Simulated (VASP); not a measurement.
Input of a VASP 6.6.1 run:

The input POSCAR:

```
PtSe2
1.0
    3.7296194949      0.0000000000      0.0000000000
   -1.8648097475      3.2299452290      0.0000000000
    0.0000000000      0.0000000000      5.0501258700
Pt Se
1 2
Direct
    0.0000000000      0.0000000000      0.0000000000
    0.6666666667      0.3333333333      0.7447027539
    0.3333333333      0.6666666667      0.2552972461
```

File INCAR.step1:

```
  ALGO = Normal
  EDIFF = 1E-4
  ENCUT = 520
  GGA = PE
  ISMEAR = 0
  LASPH = T
  LCHARG = F
  LREAL = F
  LWAVE = T
  NBANDS = 18
  NELM = 60
  PREC = Accurate
  SIGMA = 0.02
```

File INCAR.step2:

```
  ALGO = Normal
  EDIFF = 1E-6
  ENCUT = 520
  ISIF = 2
  ISMEAR = 0
  ISTART = 1
  LASPH = T
  LCHARG = T
  LELF = T
  LMIXTAU = T
  LREAL = F
  LVHAR = T
  LWAVE = F
  METAGGA = R2SCAN
  NBANDS = 18
  NELM = 60
  PREC = Accurate
  SIGMA = 0.02
```

The input KPOINTS:

```
k-points
0
Gamma
  12 12 6
```

Potentials or basis: VASP PAW PBE potentials, release 64 (Pt, Se).

Launch:

```console
$ cat potpaw_PBE.64/Pt/POTCAR potpaw_PBE.64/Se/POTCAR > POTCAR
$ cp INCAR.step1 INCAR
$ mpirun -np 1 vasp_std > vasp.out
$ cp INCAR.step2 INCAR
$ mpirun -np 1 vasp_std > vasp.out
```

Q: Predict the pressure.

A: 3.1 GPa.

Q: Predict the band gap on the k mesh.

A: Zero (bands 11 and 12 overlap by 0.39 eV).

Q: Estimate the largest force.

A: 0.015 eV/Å.

Forces in eV/Å, atoms in the order of the input:
```
Pt   0.000  0.000  0.000
Se   0.000  0.000 -0.015
Se   0.000  0.000  0.015
```

Caveat: the cell stands under pressure; the PAW data sets were made with another functional, which shifts forces and pressure a little; spin-orbit coupling is left out, which moves the levels of the heavy elements.

Timing: the r2SCAN single point behind this (3 atoms in its input) needed 6.6 min on one MPI rank of virtual AMD Turin. The host was shared, so the time is rough.
